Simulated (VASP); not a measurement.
Input of a VASP 6.6.1 run:

Contents of INCAR:

```
SYSTEM = CaS
PREC     = Accurate       ! precision mode
ENCUT    = 500            ! plane-wave cutoff, eV
EDIFF    = 1E-6           ! SCF threshold, eV
ISMEAR   = 0              ! smearing method
SIGMA    = 0.05           ! smearing width, eV
LREAL    = .FALSE.        ! projectors in reciprocal space
LASPH    = .TRUE.         ! aspherical terms in the spheres
NELM     = 120            ! most SCF steps
ALGO     = Normal         ! electronic algorithm
ISIF     = 2              ! what is computed and relaxed
LWAVE    = .FALSE.        ! write WAVECAR
LCHARG   = .TRUE.         ! write CHGCAR
GGA      = PS             ! functional
LELF     = .TRUE.         ! ELF
LVHAR    = .TRUE.       
NBANDS   = 15             ! bands
GGA_COMPAT= .FALSE.
```

The input KPOINTS:

```
Automatic mesh
0
G
  10 10 10
  0 0 0
```

POSCAR

```
CaS
1.0
    0.0000000000      2.8663977273      2.8663977273
    2.8663977273      0.0000000000      2.8663977273
    2.8663977273      2.8663977273      0.0000000000
Ca S
1 1
Direct
    0.0000000000      0.0000000000      0.0000000000
    0.5000000000      0.5000000000      0.5000000000
```

Potentials or basis: VASP PAW PBE potentials, release 64 (Ca_sv, S).

Command:

```bash
$ cat potpaw_PBE.64/Ca_sv/POTCAR potpaw_PBE.64/S/POTCAR > POTCAR
$ mpirun -np 1 vasp_std > vasp.out
```

(1) Predict the band gap on the k mesh.

(2) What does it give for the pressure?

Results:

(1) 2.28 eV (least direct gap 3.09 eV).

(2) -2.8 GPa.

Caveat: the PAW data sets were made with another functional, which shifts forces and pressure a little.

Run time: the PBEsol single point behind this (2 atoms in its input) took 42 s of wall time on one MPI rank of Intel Xeon Platinum 8375C (Ice Lake). The host was shared, so the time is rough.
